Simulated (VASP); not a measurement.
# B3C2 (R32) in VASP: relaxation of cell and atoms with PBE

Aim: the relaxation of cell and atoms of B3C2 with PBE.

Everything below comes from runs of VASP 6.6.1. Logs are shortened: lines on timing, memory, paths and dates and some standing lists are left out, and cuts for length are marked.

## 1. The cell of the first run

It takes space group R32 (No. 155, trigonal). The conventional cell has a = 4.942 Å, b = 4.942 Å, c = 5.942 Å, α = 90.00°, β = 90.00°, γ = 120.00°. B (site symmetry 2) has 4 C at 1.95 to 1.96 Å and 4 B at 2.11 Å within 2.6 Å. Within 2.6 Å of C (site symmetry 3) lie 6 B at 1.95 to 1.96 Å.

The cell was generated, and may not be a known phase.

## 2. Relaxation of cell and atoms, PBE

Contents of INCAR:

```
PREC = Accurate
ENCUT = 600
EDIFF = 1E-7
ISMEAR = 0
SIGMA = 0.2
LREAL = F
LASPH = T
NELM = 120
ALGO = Normal
ISIF = 3
LWAVE = F
LCHARG = F
GGA = PE
IBRION = 2
NSW = 36
EDIFFG = -0.08
GGA_COMPAT = F
NELMIN = 4
```

Contents of KPOINTS:

```
Automatic mesh
0
Gamma
  5 5 5
```

Contents of POSCAR:

```
B3C2
1.0
    2.4709162800      1.4265841800      1.9805511200
   -2.4709162800      1.4265841800      1.9805511200
    0.0000000000     -2.8531683600      1.9805511200
B C
3 2
Direct
    0.2467715700      0.7532284300      0.0000000000
    0.0000000000      0.2467715700      0.7532284300
    0.7532284300      0.0000000000      0.2467715700
    0.2578843500      0.2578843500      0.2578843500
    0.7421156500      0.7421156500      0.7421156500
```

Potentials or basis: VASP PAW PBE potentials, release 64 (B, C).

Started as:

```console
> cat potpaw_PBE.64/B/POTCAR potpaw_PBE.64/C/POTCAR > POTCAR
> mpirun -np 1 vasp_std > vasp.out
```

OUTCAR:

```text
PREC = Accurate
   ENCUT = 600
   EDIFF = 1E-7
   ISMEAR = 0
   LREAL = F
   LASPH = T
   NELM = 120
   ISIF = 3
   GGA = PE
   IBRION = 2
   NSW = 36
   EDIFFG = -0.08
   NELMIN = 4

 ion  position               nearest neighbor table
   1  0.247  0.753  0.000-   4 1.95   5 1.95   4 1.96   5 1.96   3 2.11   2 2.11   2 2.11   3 2.11

   2  0.000  0.247  0.753-   5 1.95   4 1.95   4 1.96   5 1.96   1 2.11   3 2.11   1 2.11   3 2.11

   3  0.753  0.000  0.247-   4 1.95   5 1.95   4 1.96   5 1.96   1 2.11   2 2.11   1 2.11   2 2.11

   4  0.258  0.258  0.258-   3 1.95   1 1.95   2 1.95   1 1.96   2 1.96   3 1.96
   5  0.742  0.742  0.742-   2 1.95   1 1.95   3 1.95   1 1.96   3 1.96   2 1.96

  LATTYP: Found a trigonal (rhomboedric) cell.
 ALAT       =     3.4732049212
 COS(alpha) =    -0.0122440715

  Lattice vectors:

 A1 = (   2.4709162800,   1.4265841800,   1.9805511200)
 A2 = (  -2.4709162800,   1.4265841800,   1.9805511200)
 A3 = (   0.0000000000,  -2.8531683600,   1.9805511200)

Analysis of symmetry for initial positions (statically):
=====================================================================
 Subroutine PRICEL returns:
 Original cell was already a primitive cell.

 Routine SETGRP: Setting up the symmetry group for a
 trigonal (rhombohedral) supercell.

 Subroutine GETGRP returns: Found  6 space group operations
 (whereof  6 operations were pure point group operations)
 out of a pool of 12 trial point group operations.

The static configuration has the point symmetry D_3 .

Analysis of symmetry for dynamics (positions and initial velocities):
=====================================================================
 Subroutine PRICEL returns:
 Original cell was already a primitive cell.

 Routine SETGRP: Setting up the symmetry group for a
 trigonal (rhombohedral) supercell.

 Subroutine GETGRP returns: Found  6 space group operations
 (whereof  6 operations were pure point group operations)
 out of a pool of 12 trial point group operations.

The dynamic configuration has the point symmetry D_3 .

 Subroutine INISYM returns: Found  6 space group operations
 (whereof  6 operations are pure point group operations),
 and found     1 'primitive' translations

----------------------------------------------------------------------------------------

                                     Primitive cell

  volume of cell :      41.8883

  direct lattice vectors                    reciprocal lattice vectors
     2.470916280  1.426584180  1.980551120     0.202354084  0.116829185  0.168303322
    -2.470916280  1.426584180  1.980551120    -0.202354084  0.116829185  0.168303322
     0.000000000 -2.853168360  1.980551120     0.000000000 -0.233658369  0.168303322

  length of vectors
     3.473204921  3.473204921  3.473204922     0.287962223  0.287962223  0.287962223

  position of ions in fractional coordinates (direct lattice)
     0.246771570  0.753228430  1.000000000
     1.000000000  0.246771570  0.753228430
     0.753228430  1.000000000  0.246771570
     0.257884350  0.257884350  0.257884350
     0.742115650  0.742115650  0.742115650

  ion indices of the primitive-cell ions
   primitive index   ion index
                 1           1
                 2           2
                 3           3
                 4           4
                 5           5

----------------------------------------------------------------------------------------

 KPOINTS: Automatic mesh

Automatic generation of k-mesh.
 Grid dimensions read from file:
 generate k-points for:    5    5    5

 Generating k-lattice:

  Cartesian coordinates                     Fractional coordinates (reciprocal lattice)
     0.040470817  0.023365837  0.033660664     0.200000000 -0.000000000 -0.000000000
    -0.040470817  0.023365837  0.033660664    -0.000000000  0.200000000 -0.000000000
     0.000000000 -0.046731674  0.033660664    -0.000000000 -0.000000000  0.200000000

  Length of vectors
     0.057592445  0.057592445  0.057592445

  Shift w.r.t. Gamma in fractional coordinates (k-lattice)
     0.000000000  0.000000000  0.000000000

 Subroutine IBZKPT returns following result:
 ===========================================

 Found     19 irreducible k-points:

 Following reciprocal coordinates:
            Coordinates               Weight
  0.000000  0.000000  0.000000      1.000000
  0.200000 -0.000000 -0.000000      6.000000
  0.400000  0.000000 -0.000000      6.000000
  0.200000  0.200000 -0.000000      6.000000
  0.400000  0.200000 -0.000000     12.000000
 -0.400000  0.200000  0.000000     12.000000
[... 11 lines left out ...]
  0.400000  0.400000  0.400000      2.000000
 -0.400000  0.400000  0.400000      6.000000
   k-points           NKPTS =     19   k-points in BZ     NKDIM =     19   number of bands    NBANDS=     12
   number of dos      NEDOS =    301   number of ions     NIONS =      5
   total plane-waves  NPLWV =  21952
   dimension x,y,z NGX =    28 NGY =   28 NGZ =   28
   dimension x,y,z NGXF=    56 NGYF=   56 NGZF=   56
   ions per type =               3   2
   NGX,Y,Z   is equivalent  to a cutoff of  13.40, 13.40, 13.40 a.u.
   NGXF,Y,Z  is equivalent  to a cutoff of  26.80, 26.80, 26.80 a.u.
 SYSTEM =  unknown system
   PREC   = accura    normal or accurate (medium, high low for compatibility)
   ISTART =      0    job   : 0-new  1-cont  2-samecut
   ICHARG =      2    charge: 1-file 2-atom 10-const
   ISPIN  =      1    spin polarized calculation?
   LNONCOLLINEAR =      F non collinear calculations
   LSORBIT =      F    spin-orbit coupling
   LASPH  =      T    aspherical Exc in radial PAW
   ENCUT  =  600.0 eV  44.10 Ry    6.64 a.u.   6.94  6.94  6.94*2*pi/ulx,y,z
   NELM   =    120;   NELMIN=  4; NELMDL= -5     # of ELM steps
   EDIFF  = 0.1E-06   stopping-criterion for ELM
   LREAL  =      F    real-space projection
   EDIFFG = -.8E-01   stopping-criterion for IOM
   NSW    =     36    number of steps for IOM
   IBRION =      2    ionic relax: 0-MD 1-quasi-New 2-CG
   NFREE  =      1    steps in history (QN), initial steepest desc. (CG)
   ISIF   =      3    stress and relaxation
   ISYM   =      2    0-nonsym 1-usesym 2-fastsym
   POTIM  = 0.5000    time-step for ionic-motion
   TEBEG  =    0.0;   TEEND  =   0.0 temperature during run
   PSTRESS=    0.0 pullay stress
   NELECT =      17.0000    total number of electrons
   NUPDOWN=      -1.0000    fix difference up-down
   EMIN   =  10.00;   EMAX   =-10.00  energy-range for DOS
   EFERMI =   0.00;   METHOD = LEGACY
   ISMEAR =     0;   SIGMA  =   0.20  broadening in eV -4-tet -1-fermi 0-gaus
   EFERMI_NEDOS =   21; number of points for ismear=-14 and -15
   IALGO  =     38    algorithm
   IMIX   =      4    mixing-type and parameters
     AMIX     =   0.40;   BMIX     =  1.00
     AMIX_MAG =   1.60;   BMIX_MAG =  1.00
  volume/ion in A,a.u.               =       8.38        56.54
  Fermi-wavevector in a.u.,A,eV,Ry     =   1.212068  2.290476 19.988431  1.469108
  Thomas-Fermi vector in A             =   2.347563
   LORBIT       =      0    0 simple, 1 ext, 2 COOP (PROOUT), +10 PAW based schemes
   GGA     = PE    functional components
   LHFCALC =     F    Hartree Fock is set to
   AEXX    =    0.0000 exact exchange contribution
   IVDW    =     0    specifies the selected vdW correction
   LEPSILON=     F    determine dielectric tensor
   LRPA    =     F    only Hartree local field effects (RPA)
 conjugate gradient relaxation of ions
 non-spin polarized calculation
 Gauss-broadening in eV      SIGMA  =   0.20
  energy-cutoff  :      600.00
  volume of cell :       41.89
 maximum number of plane-waves:      1415
   NGX = 13   NGY = 13   NGZ = 13

--------------------------------------- Ionic step        1  -------------------------------------------

 number of electron      16.9999998 magnetization

 Free energy of the ion-electron system (eV)
  ---------------------------------------------------
  ext. energy  EPLUGINS =         0.00000000
  ---------------------------------------------------
  free energy    TOTEN  =       -31.22342422 eV

  energy without entropy =      -31.19078278  energy(sigma->0) =      -31.20710350

------------------------ aborting loop because EDIFF is reached ----------------------------------------

  FORCE on cell =-STRESS in cart. coord.  units (eV):
  Direction    XX          YY          ZZ          XY          YZ          ZX
  --------------------------------------------------------------------------------------
  -------------------------------------------------------------------------------------
  Total      -16.3904918    -16.3904918     -8.8708214      0.0000000      0.0000000      0.0000000
  in kB     -626.9166803   -626.9166808   -339.2982949      0.0000000      0.0000000      0.0000000
  external PRESSURE =    -531.0438853 kB  Pullay stress =       0.0000000 kB
[... 98 lines left out ...]
  FREE ENERGIE OF THE ION-ELECTRON SYSTEM (eV)
  ---------------------------------------------------
  free  energy   TOTEN  =       -34.2709983192 eV

  energy  without entropy=      -34.2546010553  energy(sigma->0) =      -34.26279969

 E-fermi :  10.3370     XC(G=0): -12.9083

 val. band max:       10.3263680106   @ k =   0.4000   0.0000  -0.0000
 cond. band min:      10.4636556110   @ k =  -0.4000   0.2000   0.0000
 fundamental gap:      0.1372876003
 Fermi energy:        10.3369599390

 k-point     1 :       0.0000    0.0000    0.0000
  band No.  band energies     occupation
      1     -10.3299      2.00000
      2      -0.7564      2.00000
      3       0.2370      2.00000
      4       0.2370      2.00000
      5       1.4728      2.00000
      6       6.3957      2.00000
      7       6.3957      2.00000
      8       8.0082      2.00000
      9       8.0082      2.00000
     10       8.6442      2.00000
     11      15.9364      0.00000
     12      15.9364      0.00000
[... 256 lines left out ...]
 k-point    19 :      -0.4000    0.4000    0.4000
  band No.  band energies     occupation
      1      -5.1141      2.00000
      2      -4.4666      2.00000
      3      -1.1789      2.00000
      4      -0.8855      2.00000
      5      -0.4420      2.00000
      6       1.4145      2.00000
      7       1.9937      2.00000
      8       3.9215      2.00000
      9      16.2532      0.00000
     10      16.6454      0.00000
     11      17.2496      0.00000
     12      17.4673      0.00000

[... ionic steps 4 to 7 ...]

--------------------------------------- Ionic step        8  -------------------------------------------

 number of electron      17.0000000 magnetization

------------------------ aborting loop because EDIFF is reached ----------------------------------------
[... 73 lines left out ...]
--------------------------------------- Ionic step       10  -------------------------------------------

 number of electron      17.0000000 magnetization

 Free energy of the ion-electron system (eV)
  ---------------------------------------------------
  ext. energy  EPLUGINS =         0.00000000
  ---------------------------------------------------
  free energy    TOTEN  =       -34.70646255 eV

  energy without entropy =      -34.67971901  energy(sigma->0) =      -34.69309078

 E-fermi :   9.7113     XC(G=0): -12.6768

 val. band max:        9.6607555795   @ k =   0.2000   0.2000  -0.0000
 cond. band min:       9.7360554119   @ k =  -0.4000   0.2000   0.0000
 fundamental gap:      0.0752998324
 Fermi energy:         9.7112522757

 k-point     1 :       0.0000    0.0000    0.0000
  band No.  band energies     occupation
      1     -10.2944      2.00000
      2      -1.4519      2.00000
      3      -0.1555      2.00000
      4      -0.1555      2.00000
      5       1.6637      2.00000
      6       5.9029      2.00000
      7       5.9029      2.00000
      8       7.0529      2.00000
      9       7.0529      2.00000
     10       8.6303      2.00000
     11      14.8343      0.00000
     12      14.8343      0.00000
[... 300 lines left out ...]
  FREE ENERGIE OF THE ION-ELECTRON SYSTEM (eV)
  ---------------------------------------------------
  free  energy   TOTEN  =       -34.7064625509 eV

  energy  without entropy=      -34.6797190108  energy(sigma->0) =      -34.69309078

 reached required accuracy - stopping structural energy minimisation
```

Run time: 67 s. Hardware: 1 thread of Intel Xeon (Emerald Rapids), shared host; peak memory 0.15 GiB.

Results:

| Quantity | Value |
| --- | --- |
| Free energy | -34.7065 eV |
| Relaxed volume | 6.23 Å³/atom |
| Relaxed cell | a = 3.147 Å, b = 3.147 Å, c = 3.147 Å, α = 88.39°, β = 88.39°, γ = 88.39° |
| Space group after relaxing (to 0.1 Å) | R32 (No. 155) |
| Energy gained by relaxing | 696.6 meV/atom |
| Ionic steps | 10 |
| Pressure after relaxing | -0.1 GPa |
| Largest force after relaxing | 0.048 eV/Å |
| Band gap on the k mesh | zero (an odd number of electrons rules out a gap without spin polarisation) |

Forces on the atoms (eV/Å):
```
B    0.048  0.000  0.000
B   -0.024  0.042  0.000
B   -0.024 -0.042  0.000
C    0.000  0.000 -0.016
C    0.000  0.000  0.016
```

The path:
| step | energy change (eV) | largest force (eV/Å) | pressure (GPa) | volume (Å³) |
| --- | --- | --- | --- | --- |
| 1 | 0.0000 | 1.8785 | -53.10 | 41.89 |
| 2 | -2.6926 | 1.9744 | 44.81 | 27.15 |
| 3 | -3.0476 | 1.9345 | 4.79 | 29.96 |
| 4 | -3.3765 | 0.5377 | 9.37 | 29.70 |
| 5 | -3.3943 | 0.1589 | 12.59 | 29.62 |
| 6 | -3.4518 | 0.2766 | -7.49 | 31.64 |
| 7 | -3.4635 | 0.2253 | -2.02 | 31.02 |
| 8 | -3.4748 | 0.1507 | -0.67 | 30.96 |
| 9 | -3.4801 | 0.0647 | 1.40 | 30.87 |
| 10 | -3.4830 | 0.0483 | -0.11 | 31.13 |

Final structure:
```cif
data_structure
_symmetry_space_group_name_H-M 'P 1'
_symmetry_Int_Tables_number 1
_cell_length_a 3.1471
_cell_length_b 3.1471
_cell_length_c 3.1471
_cell_angle_alpha 88.389
_cell_angle_beta 88.389
_cell_angle_gamma 88.389
_cell_volume 31.13
loop_
_atom_site_label
_atom_site_type_symbol
_atom_site_fract_x
_atom_site_fract_y
_atom_site_fract_z
_atom_site_occupancy
B1 B 0.29901 0.70099 0.00000 1
B2 B 0.00000 0.29901 0.70099 1
B3 B 0.70099 0.00000 0.29901 1
C1 C 0.24842 0.24842 0.24842 1
C2 C 0.75157 0.75157 0.75157 1
```

Caveat: the k points lie up to 0.40 Å⁻¹ apart in the final cell, too coarse for converged energies and pressures of a metal; the volume moved by over 15 % at a fixed basis, so the end points are rough; an odd number of electrons without spin polarisation forces a metal; a magnetic or distorted state may lie lower; the relaxation stopped at a loose force limit of 0.08 eV/Å, so its end isn't a converged minimum.

The gap in the log of VASP goes by the Fermi energy; the results here count the filled bands.